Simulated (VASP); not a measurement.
# Al6Cl in VASP: single point with PBEsol

Aim: the single point of Al6Cl with PBEsol.

All numbers are computed with VASP 6.6.1; they aren't measurements. Logs are shortened: lines on timing, memory, paths and dates and some standing lists are left out, and cuts for length are marked.

## (1) The cell of the first run

The cell holds a slab with vacuum, 14 atoms: a = 5.728 Å, b = 5.728 Å, c = 16.677 Å, α = 90.00°, β = 90.00°, γ = 60.00°.

## (2) Single point, PBEsol

Contents of INCAR:

```
SYSTEM = Al6Cl
  PREC = Accurate
  ENCUT = 400
  EDIFF = 1E-6
  ISMEAR = 0
  SIGMA = 0.1
  LREAL = .False.
  LASPH = .True.
  NELM = 120
  ALGO = Normal
  ISIF = 2
  LWAVE = .False.
  LCHARG = .False.
  GGA = PS
  NBANDS = 38
  GGA_COMPAT = .False.
  NELMDL = -8
```

Contents of KPOINTS:

```
regular mesh
0
Gamma
  3 3 1
  0 0 0
```

Contents of POSCAR:

```
Al6Cl
1.0
    5.7275650000      0.0000000000      0.0000000000
    2.8637820000      4.9602170000      0.0000000000
    0.0000000000      0.0000000000     16.6765370000
Al Cl
12 2
Direct
    0.1666666208      0.1666667003      0.0599644878
    0.6666667081      0.1666667003      0.0599644878
    0.1666668458      0.6666665995      0.0599644878
    0.6666667585      0.6666665995      0.0599644878
   -0.1720393762      0.3363373014      0.2057284435
    0.3296638710      0.3357939784      0.2017156200
   -0.1809572512      0.8446880449      0.1962096207
    0.3182892284      0.8320831528      0.2027509668
    0.0529228389     -0.0533252880      0.3901434692
    0.5464584181     -0.0039189818      0.3371097369
    0.0102432890      0.5267952995      0.3344046189
    0.5034273941      0.5019121139      0.3408416268
   -0.0145767361      0.3359893327      0.4562408251
    0.2658638453     -0.2912618541      0.4994181946
```

Potentials or basis: VASP PAW PBE potentials, release 64 (Al, Cl).

Launch:

```bash
> cat potpaw_PBE.64/Al/POTCAR potpaw_PBE.64/Cl/POTCAR > POTCAR
> mpirun -np 1 vasp_std > vasp.out
```

OUTCAR:

```text
SYSTEM = Al6Cl
   PREC = Accurate
   ENCUT = 400
   EDIFF = 1E-6
   ISMEAR = 0
   LREAL = .False.
   LASPH = .True.
   NELM = 120
   ISIF = 2
   GGA = PS
   NELMDL = -8

 ion  position               nearest neighbor table
   1  0.167  0.167  0.060-   2 2.86   4 2.86   3 2.86   3 2.86   2 2.86   4 2.86   6 2.88   8 2.90
                             5 2.95
   2  0.667  0.167  0.060-   7 2.78   1 2.86   3 2.86   4 2.86   4 2.86   1 2.86   3 2.86   6 2.90
                             5 2.93
   3  0.167  0.667  0.060-   7 2.85   8 2.85   4 2.86   2 2.86   1 2.86   1 2.86   4 2.86   2 2.86
                             6 2.88
   4  0.667  0.667  0.060-   7 2.80   3 2.86   1 2.86   2 2.86   2 2.86   3 2.86   1 2.86   5 2.93
                             8 2.94
   5  0.828  0.336  0.206-  12 2.77  11 2.83   7 2.85   8 2.85   6 2.86   6 2.87   8 2.88   7 2.89
                             4 2.93   2 2.93   1 2.95
   6  0.330  0.336  0.202-  11 2.73   7 2.81   8 2.81  10 2.83   5 2.86  12 2.87   5 2.87   3 2.88
                             1 2.88   2 2.90   8 2.92   7 2.92
   7  0.819  0.845  0.196-  10 2.71   2 2.78  11 2.80   4 2.80   6 2.81   8 2.83   5 2.85   3 2.85
                             5 2.89   8 2.91   6 2.92
   8  0.318  0.832  0.203-   6 2.81   7 2.83  12 2.83   5 2.85   3 2.85   5 2.88   1 2.90   7 2.91
                             6 2.92   4 2.94  10 2.97
   9  0.053  0.947  0.390-  14 2.24  13 2.34  12 2.69  11 2.70  10 2.91  10 3.11  12 3.27  11 3.34

  10  0.546  0.996  0.337-  11 2.67   7 2.71  12 2.78   6 2.83   9 2.91  12 2.96   8 2.97  11 3.06
                             9 3.11
  11  0.010  0.527  0.334-  13 2.34  10 2.67   9 2.70   6 2.73  12 2.76   7 2.80   5 2.83  12 2.98
                            10 3.06   9 3.34
  12  0.503  0.502  0.341-   9 2.69  11 2.76   5 2.77  10 2.78   8 2.83   6 2.87  14 2.94  10 2.96
                            11 2.98   9 3.27
  13  0.985  0.336  0.456-   9 2.34  11 2.34
  14  0.266  0.709  0.499-   9 2.24  12 2.94

  LATTYP: Found a hexagonal cell.
 ALAT       =     5.7275649303
 C/A-ratio  =     2.9116277516

  Lattice vectors:

 A1 = (  -2.8637820000,  -4.9602170000,   0.0000000000)
 A2 = (   5.7275650000,   0.0000000000,   0.0000000000)
 A3 = (   0.0000000000,   0.0000000000,  16.6765370000)

Analysis of symmetry for initial positions (statically):
=====================================================================
 Subroutine PRICEL returns:
 Original cell was already a primitive cell.

 Routine SETGRP: Setting up the symmetry group for a
 hexagonal supercell.

[... 137 lines left out ...]
   ISMEAR =     0;   SIGMA  =   0.10  broadening in eV -4-tet -1-fermi 0-gaus
   EFERMI_NEDOS =   21; number of points for ismear=-14 and -15
   IALGO  =     38    algorithm
   IMIX   =      4    mixing-type and parameters
     AMIX     =   0.40;   BMIX     =  1.00
     AMIX_MAG =   1.60;   BMIX_MAG =  1.00
  volume/ion in A,a.u.               =      33.84       228.37
  Fermi-wavevector in a.u.,A,eV,Ry     =   0.773641  1.461969  8.143358  0.598520
  Thomas-Fermi vector in A             =   1.875528
   LORBIT       =      0    0 simple, 1 ext, 2 COOP (PROOUT), +10 PAW based schemes
   GGA     = PS    functional components
   LHFCALC =     F    Hartree Fock is set to
   AEXX    =    0.0000 exact exchange contribution
   IVDW    =     0    specifies the selected vdW correction
   LEPSILON=     F    determine dielectric tensor
   LRPA    =     F    only Hartree local field effects (RPA)
 non-spin polarized calculation
 Gauss-broadening in eV      SIGMA  =   0.10
  energy-cutoff  :      400.00
  volume of cell :      473.78
 maximum number of plane-waves:      8623
 NGX is ok and might be reduce to    40
   NGX = 19   NGY = 19   NGZ = 55

 number of electron      50.0000001 magnetization

 Free energy of the ion-electron system (eV)
  ---------------------------------------------------
  ext. energy  EPLUGINS =         0.00000000
  ---------------------------------------------------
  free energy    TOTEN  =       -52.98433800 eV

  energy without entropy =      -52.95243971  energy(sigma->0) =      -52.96838885

 E-fermi :   1.4337     XC(G=0):  -6.1309

 val. band max:        1.4014663582   @ k =   0.3333   0.3333   0.0000
 cond. band min:       1.4479256759   @ k =   0.0000   0.3333   0.0000
 fundamental gap:      0.0464593177
 Fermi energy:         1.4337180726

 k-point     1 :       0.0000    0.0000    0.0000
  band No.  band energies     occupation
      1     -15.3392      2.00000
      2     -13.8735      2.00000
      3      -8.8515      2.00000
      4      -7.1890      2.00000
      5      -5.1811      2.00000
      6      -4.9481      2.00000
[... 189 lines left out ...]
     36       4.9154      0.00000
     37       5.1348      0.00000
 [bands above 37 left out]

------------------------ aborting loop because EDIFF is reached ----------------------------------------

  FORCE on cell =-STRESS in cart. coord.  units (eV):
  Direction    XX          YY          ZZ          XY          YZ          ZX
  --------------------------------------------------------------------------------------
  -------------------------------------------------------------------------------------
  Total       -7.0255912     -4.0375931     -0.0067495     -1.1863394      0.1071882      0.0442508
  in kB      -23.7583833    -13.6538951     -0.0228248     -4.0118341      0.3624774      0.1496426
  external PRESSURE =     -12.4783677 kB  Pullay stress =       0.0000000 kB

 VOLUME and BASIS-vectors are now :
 -----------------------------------------------------------------------------
  energy-cutoff  :      400.00
  volume of cell :      473.78
      direct lattice vectors                 reciprocal lattice vectors
     5.727565000  0.000000000  0.000000000     0.174594265 -0.100802024  0.000000000
     2.863782000  4.960217000  0.000000000     0.000000000  0.201604083  0.000000000
     0.000000000  0.000000000 16.676537000     0.000000000  0.000000000  0.059964488

 POSITION                                       TOTAL-FORCE (eV/Angst)
 -----------------------------------------------------------------------------------
      1.43189      0.82670      1.00000        -0.105506     -0.164943      0.275645
      4.29567      0.82670      1.00000         0.125524      0.030381     -0.194681
      2.86378      3.30681      1.00000         0.078902      0.139954     -0.104638
      5.72757      3.30681      1.00000        -0.104331     -0.011959      0.011740
      5.70539      1.66831      3.43084        -0.001732     -0.001411     -0.003265
      2.84981      1.66561      3.36392        -0.001502     -0.005699     -0.003245
      7.11012      4.18984      3.27210         0.004294     -0.001821     -0.005133
      4.20593      4.12731      3.38118        -0.002336      0.000822      0.004850
      3.01419      4.69571      6.50624         0.002836     -0.008569      0.010286
      5.98243      4.94078      5.62182         0.001151      0.004583      0.001854
      1.56730      2.61302      5.57671        -0.006037     -0.007299      0.009044
      4.32078      2.48959      5.68406         0.001327     -0.001428      0.000296
      6.60628      1.66658      7.60852         0.008241      0.013170      0.003568
      3.55242      3.51549      8.32857        -0.000832      0.014218     -0.006322
 -----------------------------------------------------------------------------------
    total drift:                                0.000145     -0.000098     -0.000158

  FREE ENERGIE OF THE ION-ELECTRON SYSTEM (eV)
  ---------------------------------------------------
  free  energy   TOTEN  =       -52.9843380010 eV

  energy  without entropy=      -52.9524397063  energy(sigma->0) =      -52.96838885
```

OSZICAR:

```text
N       E                     dE             d eps       ncg     rms          rms(c)
DAV:   1     0.165733094993E+03    0.16573E+03   -0.14565E+04   380   0.811E+02
DAV:   2    -0.297665765075E+02   -0.19550E+03   -0.18332E+03   508   0.155E+02
DAV:   3    -0.541043083626E+02   -0.24338E+02   -0.23607E+02   496   0.494E+01
[... 17 lines left out ...]
DAV:  21    -0.529842851246E+02   -0.30551E-04   -0.82524E-06   472   0.952E-03    0.476E-03
DAV:  22    -0.529843237308E+02   -0.38606E-04   -0.33595E-06   458   0.755E-03    0.261E-03
DAV:  23    -0.529843340550E+02   -0.10324E-04   -0.12258E-06   354   0.408E-03    0.255E-03
DAV:  24    -0.529843373777E+02   -0.33227E-05   -0.58813E-07   338   0.218E-03    0.729E-04
DAV:  25    -0.529843380010E+02   -0.62330E-06   -0.21559E-07   312   0.174E-03
   1 F= -.52984338E+02 E0= -.52968389E+02  d E =-.318983E-01
```

stdout:

```text
POSCAR found type information on POSCAR AlCl
 POSCAR found :  2 types and      14 ions
 scaLAPACK will be used
 -----------------------------------------------------------------------------
|                                                                             |
|                                                                             |
|     You enforced a specific xc type in the INCAR file but a different       |
|     I HOPE YOU KNOW WHAT YOU ARE DOING!                                     |
|                                                                             |
 -----------------------------------------------------------------------------

 LDA part: xc-table for (Slater+PW92), standard interpolation
 POSCAR, INCAR and KPOINTS ok, starting setup
 FFT: planning ... GRIDC
 FFT: planning ... GRID_SOFT
 FFT: planning ... GRID
 WAVECAR not read
 entering main loop
```

Wall time 4 min (1 thread of Intel Xeon 8481C, shared host); peak memory 0.42 GiB.

Results:

- Free energy: -52.9843 eV
- Largest force: 0.338 eV/Å
- Band gap on the k mesh: zero (bands 25 and 26 overlap by 0.34 eV)

Forces in eV/Å, atoms in the order of the input:
```
Al  -0.106 -0.165  0.276
Al   0.126  0.030 -0.195
Al   0.079  0.140 -0.105
Al  -0.104 -0.012  0.012
Al  -0.002 -0.001 -0.003
Al  -0.002 -0.006 -0.003
Al   0.004 -0.002 -0.005
Al  -0.002  0.001  0.005
Al   0.003 -0.009  0.010
Al   0.001  0.005  0.002
Al  -0.006 -0.007  0.009
Al   0.001 -0.001  0.000
Cl   0.008  0.013  0.004
Cl  -0.001  0.014 -0.006
```

Caveat: the k points lie up to 0.42 Å⁻¹ apart; there is no dipole correction, which matters where the two faces differ; the PAW data sets were made with another functional, which shifts forces and pressure a little.

The gap in the log of VASP goes by the Fermi energy; the results here count the filled bands.